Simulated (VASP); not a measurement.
## Cr: single point with PBE

The system is Cr.

```
Cr
1.0
     0.00000    1.83558    1.83558
     1.83558    0.00000    1.83558
     1.83558    1.83558    0.00000
Cr
1
Direct
  0.00000 0.00000 0.00000
```

This isn't the form of Cr at room conditions, which is bcc.

| Item | Value |
| --- | --- |
| Program | VASP 6.6.1 |
| Task | single point |
| Functional | PBE |
| Potentials or basis | VASP PAW PBE potentials, release 64 (Cr_pv) |
| Cutoff | 500 eV |
| k mesh | 26 × 26 × 26 |
| Occupations | fermi-dirac, width 0.0612256 eV |
| Spin | no spin polarisation |

```yaml
Pressure: -9.2 GPa
Band_gap_on_the_k_mesh: zero (bands 6 and 7 overlap by 2.76 eV)
```

Levels at points of the mesh, in eV from the Fermi level:
```
           k point  band 2  band 3  band 4  band 5  band 6  band 7  band 8  band 9  band 10  band 11
(0.00, 0.00, 0.00)  -42.44  -42.44   -7.36   -0.40   -0.40   -0.40    1.26    1.26     7.48    19.54
(0.50, 0.00, 0.00)  -42.54  -42.54   -3.74   -0.51   -0.51    0.75    2.39    2.39     7.46     8.90
(0.50, 0.50, 0.00)  -42.70  -42.70   -3.89   -3.08    2.36    2.68    2.68    3.52     7.47    11.85
```

Wall time 25 s on 1 thread of Intel(R) Xeon(R) 6975P-C (Granite Rapids) (shared host), peak memory 0.18 GiB.

Caveat: the cell stands under tension; the run has no spin polarisation. Spin polarisation is off, so any magnetic state and its effect on volume and gap are missing.
